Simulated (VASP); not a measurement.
# AlN in VASP: a series of runs

The runs below take AlN through single point, with r2SCAN.

Everything below comes from runs of VASP 6.6.1. Logs are shortened: lines on timing, memory, paths and dates and some standing lists are left out, and cuts for length are marked.

### 1 The cell of the first run

The cell holds a slab with vacuum, 2 atoms: a = 3.110 Å, b = 3.110 Å, c = 28.000 Å, α = 90.00°, β = 90.00°, γ = 120.00°.

### 2 Single point, r2SCAN

Input file POSCAR:

```
AlN
1.0
    3.1100000000      0.0000000000      0.0000000000
   -1.5550000000      2.6933390058      0.0000000000
    0.0000000000      0.0000000000     28.0000000000
Al N
1 1
Direct
    0.3333333333      0.6666666667      0.5178571429
    0.6666666667      0.3333333333      0.4821428571
```

Input file INCAR.step1:

```
ALGO = Normal
DIPOL = 0.5 0.5 0.500
EDIFF = 1E-5
ENCUT = 580
GGA = PE
GGA_COMPAT = F
IDIPOL = 3
ISMEAR = 0
LASPH = T
LCHARG = F
LDIPOL = T
LREAL = F
LWAVE = T
NBANDS = 11
NELM = 120
NELMDL = -8
PREC = Accurate
SIGMA = 0.02
```

Input file INCAR.step2:

```
ALGO = Normal
DIPOL = 0.5 0.5 0.500
EDIFF = 1E-6
ENCUT = 580
GGA_COMPAT = F
IDIPOL = 3
ISIF = 2
ISMEAR = 0
ISTART = 1
LASPH = T
LCHARG = F
LDIPOL = T
LMIXTAU = T
LREAL = F
LWAVE = F
METAGGA = R2SCAN
NBANDS = 11
NELM = 120
PREC = Accurate
SIGMA = 0.02
```

Input file KPOINTS:

```
k-points
0
Gamma
  9 9 1
```

Potentials or basis: VASP PAW PBE potentials, release 64 (Al, N).

Started as:

```sh
$ cat potpaw_PBE.64/Al/POTCAR potpaw_PBE.64/N/POTCAR > POTCAR
$ cp INCAR.step1 INCAR
$ mpirun -np 1 vasp_std > vasp.out
$ cp INCAR.step2 INCAR
$ mpirun -np 1 vasp_std > vasp.out
```

OUTCAR:

```text
EDIFF = 1E-6
   ENCUT = 580
   ISIF = 2
   ISMEAR = 0
   ISTART = 1
   LASPH = T
   LREAL = F
   METAGGA = R2SCAN
   NELM = 120
   PREC = Accurate

 ion  position               nearest neighbor table
   1  0.333  0.667  0.518-   2 2.06   2 2.06   2 2.06
   2  0.667  0.333  0.482-   1 2.06   1 2.06   1 2.06

  LATTYP: Found a hexagonal cell.
 ALAT       =     3.1100000000
 C/A-ratio  =     9.0032154341

  Lattice vectors:

 A1 = (   3.1100000000,   0.0000000000,   0.0000000000)
 A2 = (  -1.5550000000,   2.6933390058,   0.0000000000)
 A3 = (   0.0000000000,   0.0000000000,  28.0000000000)

Analysis of symmetry for initial positions (statically):
=====================================================================
 Subroutine PRICEL returns:
 Original cell was already a primitive cell.

 Routine SETGRP: Setting up the symmetry group for a
 hexagonal supercell.

 Subroutine GETGRP returns: Found  6 space group operations
 (whereof  6 operations were pure point group operations)
 out of a pool of 24 trial point group operations.

The static configuration has the point symmetry C_3v.

Analysis of symmetry for dynamics (positions and initial velocities):
=====================================================================
 Subroutine PRICEL returns:
 Original cell was already a primitive cell.

 Routine SETGRP: Setting up the symmetry group for a
 hexagonal supercell.

 Subroutine GETGRP returns: Found  6 space group operations
 (whereof  6 operations were pure point group operations)
 out of a pool of 24 trial point group operations.

The dynamic configuration has the point symmetry C_3v.

 Subroutine INISYM returns: Found  6 space group operations
 (whereof  6 operations are pure point group operations),
 and found     1 'primitive' translations

----------------------------------------------------------------------------------------

                                     Primitive cell

  volume of cell :     234.5360

  direct lattice vectors                    reciprocal lattice vectors
     3.110000000  0.000000000  0.000000000     0.321543408  0.185643173  0.000000000
    -1.555000000  2.693339006  0.000000000     0.000000000  0.371286347  0.000000000
     0.000000000  0.000000000 28.000000000     0.000000000  0.000000000  0.035714286

  length of vectors
     3.110000000  3.110000000 28.000000000     0.371286347  0.371286347  0.035714286

  position of ions in fractional coordinates (direct lattice)
     0.333333333  0.666666667  0.517857143
     0.666666667  0.333333333  0.482142857

  ion indices of the primitive-cell ions
   primitive index   ion index
                 1           1
                 2           2

----------------------------------------------------------------------------------------

 KPOINTS: k-points

Automatic generation of k-mesh.
 Grid dimensions read from file:
 generate k-points for:    9    9    1

 Generating k-lattice:

  Cartesian coordinates                     Fractional coordinates (reciprocal lattice)
     0.035727045  0.020627019  0.000000000     0.111111111 -0.000000000  0.000000000
     0.000000000  0.041254039  0.000000000     0.000000000  0.111111111  0.000000000
     0.000000000  0.000000000  0.035714286     0.000000000  0.000000000  1.000000000

  Length of vectors
     0.041254039  0.041254039  0.035714286

  Shift w.r.t. Gamma in fractional coordinates (k-lattice)
     0.000000000  0.000000000  0.000000000

 Subroutine IBZKPT returns following result:
 ===========================================

 Found     12 irreducible k-points:

 Following reciprocal coordinates:
            Coordinates               Weight
  0.000000  0.000000  0.000000      1.000000
  0.111111 -0.000000  0.000000      6.000000
  0.222222 -0.000000  0.000000      6.000000
  0.333333 -0.000000  0.000000      6.000000
  0.444444 -0.000000  0.000000      6.000000
  0.111111  0.111111  0.000000      6.000000
  0.222222  0.111111  0.000000     12.000000
  0.333333  0.111111  0.000000     12.000000
  0.444444  0.111111  0.000000      6.000000
  0.222222  0.222222  0.000000      6.000000
  0.333333  0.222222  0.000000     12.000000
  0.333333  0.333333  0.000000      2.000000
   k-points           NKPTS =     12   k-points in BZ     NKDIM =     12   number of bands    NBANDS=     11
   number of dos      NEDOS =    301   number of ions     NIONS =      2
   total plane-waves  NPLWV = 129024
   dimension x,y,z NGX =    24 NGY =   24 NGZ =  224
   dimension x,y,z NGXF=    48 NGYF=   48 NGZF=  448
   ions per type =               1   1
   NGX,Y,Z   is equivalent  to a cutoff of  12.83, 12.83, 13.30 a.u.
   NGXF,Y,Z  is equivalent  to a cutoff of  25.66, 25.66, 26.60 a.u.
 SYSTEM =  unknown system
   PREC   = accura    normal or accurate (medium, high low for compatibility)
   ISTART =      1    job   : 0-new  1-cont  2-samecut
   ICHARG =      0    charge: 1-file 2-atom 10-const
   ISPIN  =      1    spin polarized calculation?
   LNONCOLLINEAR =      F non collinear calculations
   LSORBIT =      F    spin-orbit coupling
   LASPH  =      T    aspherical Exc in radial PAW
   ENCUT  =  580.0 eV  42.63 Ry    6.53 a.u.   6.11  6.11 54.98*2*pi/ulx,y,z
   NELM   =    120;   NELMIN=  2; NELMDL=  0     # of ELM steps
   EDIFF  = 0.1E-05   stopping-criterion for ELM
   LREAL  =      F    real-space projection
   EDIFFG = 0.1E-04   stopping-criterion for IOM
   NSW    =      0    number of steps for IOM
   IBRION =     -1    ionic relax: 0-MD 1-quasi-New 2-CG
   NFREE  =      0    steps in history (QN), initial steepest desc. (CG)
   ISIF   =      2    stress and relaxation
   ISYM   =      2    0-nonsym 1-usesym 2-fastsym
   POTIM  = 0.5000    time-step for ionic-motion
   TEBEG  =    0.0;   TEEND  =   0.0 temperature during run
   PSTRESS=    0.0 pullay stress
   NELECT =       8.0000    total number of electrons
   NUPDOWN=      -1.0000    fix difference up-down
   EMIN   =  10.00;   EMAX   =-10.00  energy-range for DOS
   EFERMI =   0.00;   METHOD = LEGACY
   ISMEAR =     0;   SIGMA  =   0.02  broadening in eV -4-tet -1-fermi 0-gaus
   EFERMI_NEDOS =   21; number of points for ismear=-14 and -15
   IALGO  =     38    algorithm
   IMIX   =      4    mixing-type and parameters
     AMIX     =   0.40;   BMIX     =  1.00
     AMIX_MAG =   1.60;   BMIX_MAG =  1.00
  volume/ion in A,a.u.               =     117.27       791.36
  Fermi-wavevector in a.u.,A,eV,Ry     =   0.530927  1.003307  3.835261  0.281884
  Thomas-Fermi vector in A             =   1.553715
   LORBIT       =      0    0 simple, 1 ext, 2 COOP (PROOUT), +10 PAW based schemes
   METAGGA = R2SCAN    functional components
   LHFCALC =     F    Hartree Fock is set to
   AEXX    =    0.0000 exact exchange contribution
   IVDW    =     0    specifies the selected vdW correction
   LEPSILON=     F    determine dielectric tensor
   LRPA    =     F    only Hartree local field effects (RPA)
 non-spin polarized calculation
 Gauss-broadening in eV      SIGMA  =   0.02
  energy-cutoff  :      580.00
  volume of cell :      234.54
 maximum number of plane-waves:      7488
   NGX = 13   NGY = 13   NGZ =109

 number of electron       7.9999998 magnetization

 dipolmoment           0.000000      0.000000     -0.204804 electrons x Angstroem

 Free energy of the ion-electron system (eV)
  ---------------------------------------------------
  ext. energy  EPLUGINS =         0.00000000
  ---------------------------------------------------
  free energy    TOTEN  =       -14.67212352 eV

  energy without entropy =      -14.67159954  energy(sigma->0) =      -14.67186153

 E-fermi :  -3.9934     XC(G=0):  -1.6633

 val. band max:       -4.0666876814   @ k =   0.1111  -0.0000   0.0000
 cond. band min:      -3.9797322264   @ k =   0.1111  -0.0000   0.0000
 fundamental gap:      0.0869554550
 Fermi energy:        -3.9934185778

 k-point     1 :       0.0000    0.0000    0.0000
  band No.  band energies     occupation
      1     -18.5780      2.00000
      2      -9.1781      2.00000
      3      -4.1872      2.00000
      4      -3.9444      0.00052
      5      -3.9444      0.00052
      6      -1.2010      0.00000
      7      -0.5959      0.00000
      8       0.3695      0.00000
      9       1.5847      0.00000
     10       2.7873      0.00000
     11       3.3785      0.00000

 k-point     2 :       0.1111   -0.0000    0.0000
  band No.  band energies     occupation
      1     -18.4484      2.00000
      2      -8.9881      2.00000
      3      -4.6316      2.00000
      4      -4.0667      2.00000
      5      -3.9797      0.33316
      6      -0.9418      0.00000
      7      -0.3363      0.00000
      8       0.6372      0.00000
      9       1.8789      0.00000
     10       3.1321      0.00000
     11       3.6191      0.00000

 k-point     3 :       0.2222   -0.0000    0.0000
  band No.  band energies     occupation
      1     -18.0947      2.00000
      2      -8.4900      2.00000
      3      -5.8453      2.00000
      4      -4.3568      2.00000
      5      -3.6304      0.00000
      6      -0.1960      0.00000
      7       0.4188      0.00000
      8       1.3899      0.00000
      9       2.6196      0.00000
     10       3.3159      0.00000
     11       4.1135      0.00000

 k-point     4 :       0.3333   -0.0000    0.0000
  band No.  band energies     occupation
      1     -17.6359      2.00000
      2      -8.2008      2.00000
      3      -6.5294      2.00000
      4      -4.6582      2.00000
      5      -3.1917      0.00000
      6       0.8152      0.00000
      7       1.1334      0.00000
      8       1.6823      0.00000
      9       2.6275      0.00000
     10       3.8443      0.00000
     11       5.0372      0.00000

 k-point     5 :       0.4444   -0.0000    0.0000
  band No.  band energies     occupation
      1     -17.2913      2.00000
      2      -8.6103      2.00000
      3      -6.0489      2.00000
      4      -4.8412      2.00000
      5      -2.9033      0.00000
      6      -0.7214      0.00000
      7       2.7009      0.00000
      8       3.3835      0.00000
      9       4.1322      0.00000
     10       4.6316      0.00000
     11       5.2279      0.00000

 k-point     6 :       0.1111    0.1111    0.0000
  band No.  band energies     occupation
      1     -18.2062      2.00000
      2      -8.6388      2.00000
      3      -5.4536      2.00000
      4      -4.3662      2.00000
      5      -3.7377      0.00000
      6      -0.4412      0.00000
      7       0.1697      0.00000
      8       1.1455      0.00000
      9       2.4022      0.00000
     10       3.6743      0.00000
     11       4.0773      0.00000

 k-point     7 :       0.2222    0.1111    0.0000
  band No.  band energies     occupation
      1     -17.7958      2.00000
      2      -8.1653      2.00000
      3      -6.3247      2.00000
      4      -4.8467      2.00000
      5      -3.3291      0.00000
      6       0.5341      0.00000
      7       1.1616      0.00000
      8       2.0476      0.00000
      9       2.3236      0.00000
     10       3.4076      0.00000
     11       4.4263      0.00000

 k-point     8 :       0.3333    0.1111    0.0000
  band No.  band energies     occupation
      1     -17.3823      2.00000
      2      -8.2980      2.00000
      3      -6.2406      2.00000
      4      -5.2125      2.00000
      5      -2.9231      0.00000
      6       0.1332      0.00000
      7       2.0029      0.00000
      8       2.6531      0.00000
      9       3.4828      0.00000
     10       4.0413      0.00000
     11       4.9770      0.00000

 k-point     9 :       0.4444    0.1111    0.0000
  band No.  band energies     occupation
      1     -17.2009      2.00000
      2      -8.5513      2.00000
      3      -5.8986      2.00000
      4      -5.3019      2.00000
      5      -2.7218      0.00000
      6      -0.8266      0.00000
      7       3.3528      0.00000
      8       3.9614      0.00000
      9       4.2545      0.00000
     10       4.6650      0.00000
     11       4.7699      0.00000

 k-point    10 :       0.2222    0.2222    0.0000
  band No.  band energies     occupation
      1     -17.4207      2.00000
      2      -8.0519      2.00000
      3      -6.1799      2.00000
      4      -5.7216      2.00000
      5      -2.9203      0.00000
      6       1.1359      0.00000
      7       1.6818      0.00000
      8       2.3160      0.00000
      9       2.7372      0.00000
     10       3.4886      0.00000
     11       4.7192      0.00000

 k-point    11 :       0.3333    0.2222    0.0000
  band No.  band energies     occupation
      1     -17.1506      2.00000
      2      -8.1234      2.00000
      3      -6.4233      2.00000
      4      -5.6231      2.00000
      5      -2.4431      0.00000
      6      -0.3171      0.00000
      7       1.9181      0.00000
      8       3.5691      0.00000
      9       4.2047      0.00000
     10       5.1207      0.00000
     11       5.7217      0.00000

 k-point    12 :       0.3333    0.3333    0.0000
  band No.  band energies     occupation
      1     -17.0569      2.00000
      2      -7.6143      2.00000
      3      -7.3012      2.00000
      4      -5.4217      2.00000
      5      -1.9174      0.00000
      6      -0.7410      0.00000
      7       1.1603      0.00000
      8       5.3174      0.00000
      9       5.4616      0.00000
     10       5.6920      0.00000
     11       6.1538      0.00000

------------------------ aborting loop because EDIFF is reached ----------------------------------------

 vacuum level on the upper side and lower side of the slab       (xc-potential included)        -2.184         2.164

  FORCE on cell =-STRESS in cart. coord.  units (eV):
  Direction    XX          YY          ZZ          XY          YZ          ZX
  --------------------------------------------------------------------------------------
  -------------------------------------------------------------------------------------
  Total       -2.2384861     -2.2384861     -6.5120184      0.0000000      0.0000000      0.0000000
  in kB      -15.2916918    -15.2916918    -44.4853245      0.0000000      0.0000000      0.0000000
  external PRESSURE =     -25.0229027 kB  Pullay stress =       0.0000000 kB

 VOLUME and BASIS-vectors are now :
 -----------------------------------------------------------------------------
  energy-cutoff  :      580.00
  volume of cell :      234.54
      direct lattice vectors                 reciprocal lattice vectors
     3.110000000  0.000000000  0.000000000     0.321543408  0.185643173  0.000000000
    -1.555000000  2.693339006  0.000000000     0.000000000  0.371286347  0.000000000
     0.000000000  0.000000000 28.000000000     0.000000000  0.000000000  0.035714286

 POSITION                                       TOTAL-FORCE (eV/Angst)
 -----------------------------------------------------------------------------------
     -0.00000      1.79556     14.50000         0.000000      0.000000     -6.520385
      1.55500      0.89778     13.50000        -0.000000     -0.000000      6.520385
 -----------------------------------------------------------------------------------
    total drift:                                0.000000      0.000000      0.000035

  FREE ENERGIE OF THE ION-ELECTRON SYSTEM (eV)
  ---------------------------------------------------
  free  energy   TOTEN  =       -14.6721235204 eV

  energy  without entropy=      -14.6715995440  energy(sigma->0) =      -14.67186153

 vacuum level on the upper side and lower side of the slab        -1.110         3.311
```

It took 2 min on 1 thread of Intel Xeon 6975P-C (Granite Rapids), shared host; peak memory 0.4 GiB.

Results:

* Free energy: -14.6721 eV
* Largest force: 6.520 eV/Å
* Band gap on the k mesh: zero (bands 4 and 5 overlap by 0.04 eV)

Forces in eV/Å, atoms in the order of the input:
```
Al   0.000  0.000 -6.520
N    0.000  0.000  6.520
```

Caveat: the PAW data sets were made with another functional, which shifts forces and pressure a little.

### 3 Single point, r2SCAN

This run uses another cell than the first one.

Input file POSCAR:

```
AlN
1.0
    3.1600000000      0.0000000000      0.0000000000
   -1.5800000000      2.7366402759      0.0000000000
    0.0000000000      0.0000000000     28.0000000000
Al N
1 1
Direct
    0.3333333333      0.6666666667      0.5051071429
    0.6666666667      0.3333333333      0.4948928571
```

Input file INCAR.step1:

```
SYSTEM = AlN
PREC     = Accurate       ! precision mode
ENCUT    = 580            ! plane-wave cutoff, eV
ISMEAR   = 0              ! smearing method
SIGMA    = 0.02           ! smearing width, eV
LREAL    = .FALSE.        ! projectors in reciprocal space
LASPH    = .TRUE.         ! aspherical terms in the spheres
NELM     = 120            ! most SCF steps
LDIPOL   = .TRUE.       
IDIPOL   = 3            
DIPOL    = 0.5 0.5 0.500
NBANDS   = 11             ! bands
GGA      = PE             ! functional
ALGO     = Normal         ! electronic algorithm
EDIFF    = 1E-5           ! SCF threshold, eV
LWAVE    = .TRUE.         ! write WAVECAR
LCHARG   = .FALSE.        ! write CHGCAR
GGA_COMPAT= .FALSE.      
NELMDL   = -8
```

Input file INCAR.step2:

```
SYSTEM = AlN
PREC     = Accurate       ! precision mode
ENCUT    = 580            ! plane-wave cutoff, eV
EDIFF    = 1E-6           ! SCF threshold, eV
ISMEAR   = 0              ! smearing method
SIGMA    = 0.02           ! smearing width, eV
LREAL    = .FALSE.        ! projectors in reciprocal space
LASPH    = .TRUE.         ! aspherical terms in the spheres
NELM     = 120            ! most SCF steps
ALGO     = Normal         ! electronic algorithm
ISIF     = 2              ! what is computed and relaxed
LWAVE    = .FALSE.        ! write WAVECAR
LCHARG   = .FALSE.        ! write CHGCAR
LDIPOL   = .TRUE.       
IDIPOL   = 3            
DIPOL    = 0.5 0.5 0.500
METAGGA  = R2SCAN         ! meta-GGA
LMIXTAU  = .TRUE.       
NBANDS   = 11             ! bands
ISTART   = 1            
GGA_COMPAT= .FALSE.
```

Input file KPOINTS:

```
regular mesh
0
G
  9 9 1
  0 0 0
```

Potentials or basis: VASP PAW PBE potentials, release 64 (Al, N).

Started as:

```sh
$ cat potpaw_PBE.64/Al/POTCAR potpaw_PBE.64/N/POTCAR > POTCAR
$ cp INCAR.step1 INCAR
$ mpirun -np 1 vasp_std > vasp.out
$ cp INCAR.step2 INCAR
$ mpirun -np 1 vasp_std > vasp.out
```

Run time: 2.8 min. Hardware: 1 thread of Intel Xeon 6975P-C (Granite Rapids), shared host; peak memory 0.45 GiB.

Results (log left out):

| Item | Value |
| --- | --- |
| Free energy | -17.7159 eV |
| Largest force | 1.958 eV/Å |
| Band gap on the k mesh | 2.71 eV (least direct gap 3.28 eV) |

Forces on the atoms (eV/Å):
```
Al   0.000  0.000 -1.958
N    0.000  0.000  1.958
```

Levels at points of the mesh, in eV from the valence-band top:
```
           k point  band 1  band 2  band 3  band 4  band 5  band 6  band 7  band 8
(0.00, 0.00, 0.00)  -14.29   -2.39   -0.57   -0.57    2.71    4.78    5.26    6.02
```

Caveat: the PAW data sets were made with another functional, which shifts forces and pressure a little.

(Continued in part 2 of 2.)
